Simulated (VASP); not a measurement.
Runs of VASP 6.6.1 on ZnSi4S (an interface model). The cell holds layers of an interface, 12 atoms: a = 3.842 Å, b = 5.433 Å, c = 11.430 Å, α = 90.00°, β = 90.00°, γ = 90.00°. 

```csv
level,k mesh,gap on the mesh (eV),pressure (GPa),largest force (eV/Å)
PBEsol+D4,4 × 3 × 1,0.53,-0.3,(c)
PBEsol,4 × 3 × 1,0.53,1.0,2.41
PBEsol,"1 × 1 × 1, shifted",2.91,-6.8,2.22
PBE,4 × 3 × 1,0.60,(b),(a)
```

Alike in all rows: task single point; potentials or basis VASP PAW PBE potentials, release 64 (Zn, Si, S); no spin polarisation; cell as given; cutoff (eV) 520; smearing fermi-dirac 0.05 eV.

Fill in the values left out.

(a) 2.55; (b) 3.3; (c) 2.39.

Caveats: all runs use coarse meshes; the PAW data sets were made with another functional, which shifts forces and pressure a little (some runs).

A k mesh can miss the band edges.

Time and hardware: 4 timed runs behind this (inputs of 12 atoms) needed 17 to 69 s of wall time each, on one MPI rank of Intel Xeon 6975P-C (Granite Rapids). The hosts were shared, so the times are rough.
